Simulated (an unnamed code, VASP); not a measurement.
## One calculation of CaB6, two programs

```
Ca B
1.0
     5.89191    0.00000    0.00000
    -2.94595    5.10254    0.00000
     0.00000    0.00000    3.55980
Ca B
1 6
Direct
  0.00000 0.00000 0.50000
  0.57553 0.15106 0.00000
  0.84894 0.42447 0.00000
  0.57553 0.42447 0.00000
  0.42447 0.84894 0.00000
  0.15106 0.57553 0.00000
  0.42447 0.57553 0.00000
```

Alike in both runs: functional PBE; k mesh 4 × 4 × 5; occupations gaussian, width 0.2 eV; no spin polarisation.

The unnamed code relaxed the structure, and its values are those at the end. VASP's run is a single point on that final structure, the one shown.

|  | VASP | unnamed code |
| --- | --- | --- |
| version | VASP 6.6.1 | unnamed code |
| potentials or method | VASP PAW PBE potentials, release 64 (Ca_sv, B) | scalar-relativistic, plane waves, PAW |
| plane-wave cutoff (eV) | 500 | 420 |
| valence electrons in the cell | 28 | 28 |

```csv
,VASP,unnamed code,unnamed code less VASP
gap on the k mesh at the Fermi level (eV),none,none,-
pressure (GPa),0.1,0.1,+0.01
rms of the force components (eV/Å),0.009,0.002,-0.0073
```

A gap of «none» marks a metal or a gap that the smearing closes.

Time and hardware:

|  | unnamed code | VASP |
| --- | --- | --- |
| wall time | 11 s | not given |
| run on | 1 thread | 1 core |
| processor | Intel Xeon at 2.3 GHz | Intel Xeon 8259CL |
| launch command | `dft run input.yaml --threads 1 --pin off --max-ram 2560MiB --backend cpu --events-out ev --progress --plain --runs-dir out` | `mpirun -np 1 vasp_std > vasp.out` |

Each time is that of a single run on a shared host, so it is rough. The unnamed code's time covers its whole relaxation, of 10 steps. The unnamed code was a development build. These times show the scale of the cost.
